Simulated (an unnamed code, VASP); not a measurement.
# Cu: VASP beside the unnamed code

File INCAR:

```
SYSTEM = Cu
PREC = Accurate
ENCUT = 820
EDIFF = 1E-6
ISMEAR = -1
SIGMA = 0.1
LREAL = .False.
LASPH = .True.
NELM = 120
ALGO = Normal
ISIF = 2
LWAVE = .False.
LCHARG = .False.
GGA = CA
NBANDS = 36
GGA_COMPAT = .False.
```

File KPOINTS:

```
Automatic mesh
0
Gamma
  10 10 15
  0 0 0
```

POSCAR

```
Cu
1.0
    3.9984259746      0.0000000000      0.0000000000
   -1.9992129873      3.4627384691      0.0000000000
    0.0000000000      0.0000000000      2.4003998116
Cu
3
Direct
    1.0000000000      1.0000000000      0.0000000000
    0.3333333333      0.6666666667      0.5000000000
    0.6666666667      0.3333333333      0.5000000000
```

Input for the unnamed code:

```yaml
crystal:
  lattice:
    - [3.9984259746, 0.0, 0.0]
    - [-1.9992129873, 3.4627384691, 0.0]
    - [0.0, 0.0, 2.4003998116]
  atoms:
    - { symbol: Cu, position: [1.0, 1.0, 0.0] }
    - { symbol: Cu, position: [0.3333333333, 0.6666666667, 0.5] }
    - { symbol: Cu, position: [0.6666666667, 0.3333333333, 0.5] }
hamiltonian:
  xc: lda
  pseudopotentials:
    kind: paw
    paw:
      Cu: "pseudopotentials/Cu.paw"
basis:
  ecutwfc: 420
  fft_grid_basis: typed
kpoints:
  mp_grid: { grid: [10, 10, 15], shift: [0, 0, 0] }
magnetization:
  spin_polarized: false
scf:
  occupations: { method: fermi_dirac, width: 0.1 }
  lower_state_search: "off"
output:
  stress: true
```

Alike in both runs: task single point; functional LDA; k mesh 10 × 10 × 15; occupations fermi-dirac, width 0.1 eV; no spin polarisation.

|  | VASP | unnamed code |
| --- | --- | --- |
| version | VASP 6.6.1 | unnamed code |
| potentials or method | VASP PAW LDA potentials, release 64 (Cu_sv_GW) | plane waves (420 eV) with PAW, scalar-relativistic |
| plane-wave cutoff (eV) | 820 | 420 |
| valence electrons in the cell | 57 | 57 |

|  | VASP | unnamed code | unnamed code less VASP |
| --- | --- | --- | --- |
| pressure (GPa) | -0.5 | 0.0 | +0.50 |

The unnamed code warns that its potentials were made for another functional, while VASP's fit it. LDA's correlation is that of Perdew and Zunger in VASP and of Perdew and Wang (1992) in the unnamed code.

Run times:

- unnamed code: 2.5 s of wall time on 2 threads of an Arm Neoverse V2.

Each time is that of a single run on a shared host, so it is rough. A time includes anything else that the run computed. The unnamed code was a development build. These times show the scale of the cost.
